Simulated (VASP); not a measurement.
Here is a VASP 6.6.1 calculation.

Contents of INCAR:

```
ALGO = Normal
EDIFF = 1E-8
ENCUT = 600
GGA = PS
IBRION = 6
ISIF = 3
ISMEAR = -1
LASPH = True
LCHARG = False
LREAL = False
LWAVE = False
NELM = 60
NFREE = 2
NSW = 1
POTIM = 0.015
PREC = Accurate
SIGMA = 0.05
```

KPOINTS

```
k-points
0
Gamma
  8 6 6
```

Contents of POSCAR:

```
TiAl3
1.0
    2.8396770000      0.0000000000      0.0000000000
    0.0000000000      4.6812640000      0.0000000000
    0.0000000000      0.0000000000      4.9007420000
Ti Al
1 3
Direct
    0.0000000000      0.5000000000      0.1659160000
    0.0000000000      0.0000000000      0.8359000000
    0.5000000000      0.0000000000      0.3309120000
    0.5000000000      0.5000000000      0.6672710000
```

Potentials or basis: VASP PAW PBE potentials, release 64 (Ti_sv, Al).

Command:

```sh
$ cat potpaw_PBE.64/Ti_sv/POTCAR potpaw_PBE.64/Al/POTCAR > POTCAR
$ mpirun -np 1 vasp_std > vasp.out
```

Question: What does it give for the Voigt bulk modulus?

Answer: 95 GPa.

Question: What does it give for the highest phonon frequency at Γ?

Answer: 325 cm⁻¹.

Elastic tensor in Voigt notation (GPa, in the Cartesian axes of the cell as first typed):
```
136  82  69   0   0   0
 82 146  43   0   0   0
 69  43 182   0   0   0
  0   0   0  62   0   0
  0   0   0   0  62   0
  0   0   0   0   0  68
```

On the elastic constants: the pressures along x, y and z are −2.9, −1.9 and −2.1 GPa, from OUTCAR's first "in kB" line. VASP's IBRION = 6 tables leave the pressure out of the nine constants of the upper-left block (C11, C12, …, C33). This is a convention, and it matters only for a stressed cell: the moduli and the test of stability need the slopes of stress against strain, which include it. So each of those nine had the mean of the pressures along its two axes added, and the others, such as C44, are unchanged. For a stress that isn't hydrostatic this is approximate, and the constants may still be off by about 0.97 GPa. That makes C11 136 GPa in place of 139, and the Voigt bulk modulus 95 GPa in place of 97.

Caveat: the cell is under stress, which shifts elastic constants; the PAW data sets were made with another functional, which shifts forces and pressure a little.

The PBEsol elastic-constant run behind this (4 atoms in its input) took 26 min (wall time) on one MPI rank of virtual AMD Turin. The host was shared, so the time is rough.
